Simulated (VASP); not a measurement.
# HfO2 (Fm-3m) in VASP: G0W0 quasiparticle levels with PBE

Aim: the G0W0 quasiparticle levels of HfO2 with PBE.

Program: VASP 6.6.1. These are calculated values, not measurements. Logs are shortened: lines on timing, memory, paths and dates and some standing lists are left out, and cuts for length are marked.

## (1) The cell of the first run

Symmetry: Fm-3m, No. 225, cubic system. The conventional cell has a = 5.058 Å, b = 5.058 Å, c = 5.058 Å, α = 90.00°, β = 90.00°, γ = 90.00°. Within 2.9 Å of Hf (site symmetry m-3m) lie 8 O at 2.19 Å. Within 2.9 Å of O (site symmetry -43m) lie 4 Hf at 2.19 Å and 6 O at 2.53 Å.

## (2) G0W0 quasiparticle levels, PBE

Input file POSCAR:

```
HfO2
1.0
    0.0000000000      2.5291823193      2.5291823193
    2.5291823193      0.0000000000      2.5291823193
    2.5291823193      2.5291823193      0.0000000000
Hf O
1 2
Direct
    0.0000000000      0.0000000000      0.0000000000
    0.2500000000      0.2500000000      0.2500000000
    0.7500000000      0.7500000000      0.7500000000
```

Input file INCAR.step1:

```
  ALGO = Normal
  EDIFF = 1E-8
  ENCUT = 500
  GGA = PE
  ISMEAR = 0
  LASPH = T
  LCHARG = F
  LREAL = F
  LWAVE = T
  NELM = 80
  PREC = Accurate
  SIGMA = 0.01
```

Input file INCAR.step2:

```
  ALGO = Exact
  EDIFF = 1E-8
  ENCUT = 500
  GGA = PE
  ISMEAR = 0
  ISTART = 1
  LASPH = T
  LCHARG = F
  LOPTICS = T
  LREAL = F
  LWAVE = T
  NBANDS = 146
  NELM = 1
  PREC = Accurate
  SIGMA = 0.01
```

Input file INCAR.step3:

```
  ALGO = EVGW0
  EDIFF = 1E-8
  ENCUT = 500
  ENCUTGW = 150.0
  GGA = PE
  ISMEAR = 0
  ISTART = 1
  LASPH = T
  LCHARG = F
  LREAL = F
  LWAVE = F
  NBANDS = 146
  NBANDSGW = 20
  NELMGW = 1
  NOMEGA = 96
  OMEGAMAX = 20
  PREC = Accurate
  PRECFOCK = Fast
  SIGMA = 0.01
```

Input file KPOINTS:

```
k-points
0
Gamma
  6 6 6
```

Potentials or basis: VASP PAW PBE potentials, release 64 (Hf_sv_GW, O_GW).

Command:

```console
$ cat potpaw_PBE.64/Hf_sv_GW/POTCAR potpaw_PBE.64/O_GW/POTCAR > POTCAR
$ cp INCAR.step1 INCAR
$ mpirun -np 1 vasp_std > vasp.out
$ cp INCAR.step2 INCAR
$ mpirun -np 1 vasp_std > vasp.out
$ cp INCAR.step3 INCAR
$ mpirun -np 1 vasp_std > vasp.out
```

OUTCAR:

```text
EDIFF = 1E-8
   ENCUT = 500
   ENCUTGW = 150.0
   GGA = PE
   ISMEAR = 0
   ISTART = 1
   LASPH = T
   LREAL = F
   NELMGW = 1
   PREC = Accurate
   PRECFOCK = Fast

 ion  position               nearest neighbor table
   1  0.000  0.000  0.000-   3 2.19   3 2.19   3 2.19   2 2.19   2 2.19   2 2.19   3 2.19   2 2.19

   2  0.250  0.250  0.250-   1 2.19   1 2.19   1 2.19   1 2.19
   3  0.750  0.750  0.750-   1 2.19   1 2.19   1 2.19   1 2.19

  LATTYP: Found a face centered cubic cell.
 ALAT       =     5.0583646386

  Lattice vectors:

 A1 = (   0.0000000000,   2.5291823193,   2.5291823193)
 A2 = (   2.5291823193,   0.0000000000,   2.5291823193)
 A3 = (   2.5291823193,   2.5291823193,   0.0000000000)

Analysis of symmetry for initial positions (statically):
=====================================================================
 Subroutine PRICEL returns:
 Original cell was already a primitive cell.

 Routine SETGRP: Setting up the symmetry group for a
 face centered cubic supercell.

 Subroutine GETGRP returns: Found 48 space group operations
 (whereof 48 operations were pure point group operations)
 out of a pool of 48 trial point group operations.

The static configuration has the point symmetry O_h .

Analysis of symmetry for dynamics (positions and initial velocities):
=====================================================================
 Subroutine PRICEL returns:
 Original cell was already a primitive cell.

 Routine SETGRP: Setting up the symmetry group for a
 face centered cubic supercell.

 Subroutine GETGRP returns: Found 48 space group operations
 (whereof 48 operations were pure point group operations)
 out of a pool of 48 trial point group operations.

The dynamic configuration has the point symmetry O_h .

 Subroutine INISYM returns: Found 48 space group operations
 (whereof 48 operations are pure point group operations),
 and found     1 'primitive' translations

----------------------------------------------------------------------------------------

                                     Primitive cell

  volume of cell :      32.3572

  direct lattice vectors                    reciprocal lattice vectors
     0.000000000  2.529182319  2.529182319    -0.197692351  0.197692351  0.197692351
     2.529182319  0.000000000  2.529182319     0.197692351 -0.197692351  0.197692351
     2.529182319  2.529182319  0.000000000     0.197692351  0.197692351 -0.197692351

  length of vectors
     3.576803938  3.576803938  3.576803938     0.342413197  0.342413197  0.342413197

  position of ions in fractional coordinates (direct lattice)
     0.000000000  0.000000000  0.000000000
     0.250000000  0.250000000  0.250000000
     0.750000000  0.750000000  0.750000000

  ion indices of the primitive-cell ions
   primitive index   ion index
                 1           1
                 2           2
                 3           3

----------------------------------------------------------------------------------------

 KPOINTS: k-points

Automatic generation of k-mesh.
 Grid dimensions read from file:
 generate k-points for:    6    6    6

 Generating k-lattice:

  Cartesian coordinates                     Fractional coordinates (reciprocal lattice)
    -0.032948725  0.032948725  0.032948725     0.166666667  0.000000000  0.000000000
     0.032948725 -0.032948725  0.032948725     0.000000000  0.166666667  0.000000000
     0.032948725  0.032948725 -0.032948725     0.000000000  0.000000000  0.166666667

  Length of vectors
     0.057068866  0.057068866  0.057068866

  Shift w.r.t. Gamma in fractional coordinates (k-lattice)
     0.000000000  0.000000000  0.000000000

 Subroutine IBZKPT returns following result:
 ===========================================

 Found     16 irreducible k-points:

 Following reciprocal coordinates:
            Coordinates               Weight
  0.000000  0.000000  0.000000      1.000000
  0.166667  0.000000  0.000000      8.000000
  0.333333  0.000000  0.000000      8.000000
  0.500000  0.000000  0.000000      4.000000
  0.166667  0.166667  0.000000      6.000000
  0.333333  0.166667  0.000000     24.000000
[... 8 lines left out ...]
 -0.333333  0.333333  0.166667     24.000000
 -0.333333  0.500000  0.166667     12.000000
   k-points           NKPTS =     16   k-points in BZ     NKDIM =    216   number of bands    NBANDS=    146
   number of dos      NEDOS =    301   number of ions     NIONS =      3
   total plane-waves  NPLWV =  21952
   dimension x,y,z NGX =    28 NGY =   28 NGZ =   28
   dimension x,y,z NGXF=    56 NGYF=   56 NGZF=   56
   ions per type =               1   2
   NGX,Y,Z   is equivalent  to a cutoff of  13.01, 13.01, 13.01 a.u.
   NGXF,Y,Z  is equivalent  to a cutoff of  26.03, 26.03, 26.03 a.u.
 SYSTEM =  unknown system
   PREC   = accura    normal or accurate (medium, high low for compatibility)
   ISTART =      1    job   : 0-new  1-cont  2-samecut
   ICHARG =      0    charge: 1-file 2-atom 10-const
   ISPIN  =      1    spin polarized calculation?
   LNONCOLLINEAR =      F non collinear calculations
   LSORBIT =      F    spin-orbit coupling
   LASPH  =      T    aspherical Exc in radial PAW
   ENCUT  =  500.0 eV  36.75 Ry    6.06 a.u.   6.52  6.52  6.52*2*pi/ulx,y,z
   NELM   =     60;   NELMIN=  2; NELMDL=  0     # of ELM steps
   EDIFF  = 0.1E-07   stopping-criterion for ELM
   LREAL  =      F    real-space projection
   EDIFFG = 0.1E-06   stopping-criterion for IOM
   NSW    =      0    number of steps for IOM
   IBRION =     -1    ionic relax: 0-MD 1-quasi-New 2-CG
   NFREE  =      0    steps in history (QN), initial steepest desc. (CG)
   ISIF   =      0    stress and relaxation
   ISYM   =      3    0-nonsym 1-usesym 2-fastsym
   POTIM  = 0.5000    time-step for ionic-motion
   TEBEG  =    0.0;   TEEND  =   0.0 temperature during run
   PSTRESS=    0.0 pullay stress
   NELECT =      24.0000    total number of electrons
   NUPDOWN=      -1.0000    fix difference up-down
   EMIN   =  10.00;   EMAX   =-10.00  energy-range for DOS
   EFERMI =   0.00;   METHOD = LEGACY
   ISMEAR =     0;   SIGMA  =   0.01  broadening in eV -4-tet -1-fermi 0-gaus
   EFERMI_NEDOS =   21; number of points for ismear=-14 and -15
   IALGO  =     38    algorithm
   IMIX   =      4    mixing-type and parameters
     AMIX     =   0.40;   BMIX     =  1.00
     AMIX_MAG =   1.60;   BMIX_MAG =  1.00
  volume/ion in A,a.u.               =      10.79        72.79
  Fermi-wavevector in a.u.,A,eV,Ry     =   1.481910  2.800403 29.879166  2.196057
  Thomas-Fermi vector in A             =   2.595761
   LORBIT       =      0    0 simple, 1 ext, 2 COOP (PROOUT), +10 PAW based schemes
   GGA     = PE    functional components
   LHFCALC =     T    Hartree Fock is set to
   PRECFOCK=fast      Normal, Fast or Accurate (Low or Medium for compatibility)
   ENCUT4O =  -1.0   cutoff for four orbital integrals eV
   NKREDX  =     1    reduce k-point grid by
   NKREDY  =     1    reduce k-point grid by
   NKREDZ  =     1    reduce k-point grid by
   AEXX    =    1.0000 exact exchange contribution
   HFSCREEN=    0.0000 screening length (either q_TF or 0.3 A-1)
   HFSCREENC=   0.0000 screening length for correlation (either q_TF or 0.3 A-1)
   ENCUTFOCK=  -1.0 apply spherical cutoff to Coloumb kernel
   IVDW    =     0    specifies the selected vdW correction
   LEPSILON=     F    determine dielectric tensor
   LRPA    =     F    only Hartree local field effects (RPA)
   LRPAFORCE           =     F    calculate RPA forces
   ENCUTGW             = 150.0    cutoff for response function in eV
   ENCUTGWSOFT         = 120.0    soft cutoff for Coulomb kernel in GW response function in eV
   ENCUTLF             =  -1.0    cutoff for local field effects
   NELMGW              =     1    number of iterations in solving QP/BSE equation
   NELMHF              =     1    number of iterations in the inner HF iteration
   NKREDLFX            =     1    NKREDLFY  =   1   NKREDLFZ  =   1
 non-spin polarized calculation
 Gauss-broadening in eV      SIGMA  =   0.01
  energy-cutoff  :      500.00
  volume of cell :       32.36
 maximum number of plane-waves:       869
 NGX is ok and might be reduce to    28
  NGX = 16; NGY = 16; NGZ = 16
   NGX = 13   NGY = 13   NGZ = 13
 maximum number of plane-waves:       144

 QP shifts <psi_nk| G(iteration)W_0 |psi_nk>: iteration 1
 for sc-GW calculations column KS-energies equals QP-energies in previous step
 and V_xc(KS)=  KS-energies - (<T + V_ion + V_H > + <T+V_H+V_ion>^1  + <V_x>^1)

 k-point   1 :       0.0000    0.0000    0.0000
  band No.  KS-energies  QP-energies   sigma(KS)   V_xc(KS)     V^pw_x(r,r')   Z            occupation Imag(sigma)

      1     -54.0972     -54.8792     -22.0298     -20.6397     -35.0653       0.5625       2.0000       0.8671
      2     -22.5631     -24.6260     -22.0457     -19.3340     -28.0452       0.7608       2.0000       0.3048
      3     -22.5631     -24.6260     -22.0457     -19.3340     -28.0452       0.7608       2.0000       0.3048
      4     -22.5631     -24.6260     -22.0457     -19.3340     -28.0452       0.7608       2.0000       0.3048
      5     -11.7556     -13.3211     -20.8638     -18.5346     -30.3601       0.6721       2.0000       0.8382
      6      -8.6494     -10.4539     -23.1271     -20.7254     -32.0618       0.7513       2.0000       0.9167
[... 12 lines left out ...]
     19      21.2478      21.7785      -9.6012     -10.2400      -4.3020       0.8308       0.0000      -0.2211
     20      21.2478      21.7785      -9.6012     -10.2400      -4.3020       0.8308       0.0000      -0.2211

 k-point   2 :       0.1667    0.0000    0.0000
  band No.  KS-energies  QP-energies   sigma(KS)   V_xc(KS)     V^pw_x(r,r')   Z            occupation Imag(sigma)

      1     -54.0936     -54.8813     -22.0388     -20.6420     -35.0651       0.5639       2.0000       0.8752
      2     -22.6819     -24.7277     -21.9456     -19.2486     -28.0879       0.7586       2.0000       0.3709
      3     -22.5757     -24.6409     -22.0407     -19.3253     -28.0504       0.7605       2.0000       0.3133
      4     -22.5757     -24.6409     -22.0407     -19.3253     -28.0504       0.7605       2.0000       0.3133
      5     -11.3945     -12.9831     -21.1401     -18.7714     -30.4499       0.6706       2.0000       0.8233
      6      -8.9462     -10.7517     -22.8886     -20.4747     -31.8346       0.7480       2.0000       0.9229
[... 12 lines left out ...]
     19      20.4561      20.9082     -11.2419     -11.8041      -5.7082       0.8041       0.0000      -0.2370
     20      22.1766      22.7295     -10.0650     -10.7396      -4.5314       0.8197       0.0000      -0.2723
[... 294 lines left out ...]
      3     -22.8070     -24.8691     -21.8611     -19.1700     -28.1372       0.7662       2.0000       0.4387
      4     -22.6636     -24.7419     -21.9901     -19.2584     -28.0764       0.7608       2.0000       0.3681
      5      -9.9660     -11.6929     -22.2688     -19.8264     -31.1824       0.7071       2.0000       0.8543
      6      -9.6767     -11.4470     -22.5095     -20.0608     -31.2911       0.7229       2.0000       0.8573
[... 12 lines left out ...]
     19      20.6828      21.1064     -13.6941     -14.2190      -7.8880       0.8070       0.0000      -0.3089
     20      23.9366      24.6580     -12.0261     -12.9371      -5.9128       0.7919       0.0000      -0.4042

 k-point  16 :      -0.3333    0.5000    0.1667
  band No.  KS-energies  QP-energies   sigma(KS)   V_xc(KS)     V^pw_x(r,r')   Z            occupation Imag(sigma)

      1     -54.0781     -54.8960     -22.0808     -20.6530     -35.0637       0.5728       2.0000       0.9073
      2     -22.9546     -25.0076     -21.7365     -19.0810     -28.1933       0.7731       2.0000       0.5106
      3     -22.7802     -24.8619     -21.8909     -19.1830     -28.1229       0.7687       2.0000       0.4297
      4     -22.6922     -24.7765     -21.9691     -19.2343     -28.0806       0.7622       2.0000       0.3860
      5      -9.8898     -11.6263     -22.3267     -19.8892     -31.2917       0.7124       2.0000       0.8669
      6      -9.6600     -11.4340     -22.5575     -20.1036     -31.2572       0.7229       2.0000       0.8431
[... 12 lines left out ...]
     19      21.4011      21.7995     -13.7670     -14.2510      -7.7630       0.8231       0.0000      -0.4085
     20      21.8716      22.6836     -12.0846     -13.0990      -6.3305       0.8005       0.0000      -0.2720
```

Wall time 15 min (1 thread of AMD EPYC 9R45 (Zen 5), shared host); peak memory 0.79 GiB.

Results:

| Item | Value |
| --- | --- |
| Quasiparticle gap | 5.08 eV |
| Least direct quasiparticle gap | 5.08 eV |
| Band gap of the starting levels on the mesh | 3.81 eV |
| Least direct gap of the starting levels on the mesh | 3.81 eV |

Caveat: bands, screening cutoff and mesh are small and nothing is extrapolated, so the quasiparticle values aren't converged; spin-orbit coupling is left out, which moves the levels of the heavy elements.
